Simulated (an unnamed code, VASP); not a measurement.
**Two plane-wave programs on LiF**

```
Li F
1.0
     0.00000    2.00392    2.00392
     2.00392    0.00000    2.00392
     2.00392    2.00392    0.00000
Li F
1 1
Direct
  0.00000 0.00000 0.00000
  0.50000 0.50000 0.50000
```

Alike in both runs: functional PBEsol; k mesh 10 × 10 × 10; occupations gaussian, width 0.02 eV; no spin polarisation.

The unnamed code relaxed the structure, and its values are those at the end. VASP's run is a single point on that final structure, the one shown.

```csv
,VASP,unnamed code
version,VASP 6.6.1,unnamed code
potentials or method,"VASP PAW PBE potentials, release 64 (Li_sv, F), cutoff 750 eV","scalar-relativistic, plane waves, PAW"
valence electrons in the cell,10,10
```

The unnamed code gave:

- gap on the k mesh at the Fermi level (eV): 9.05
- least direct gap on the mesh (eV): 9.05
- pressure (GPa): 0.0

Estimate VASP's values.

gap on the k mesh at the Fermi level (eV): 9.04; least direct gap on the mesh (eV): 9.04; pressure (GPa): -0.4.

VASP's potentials were made for PBE, not for PBEsol.
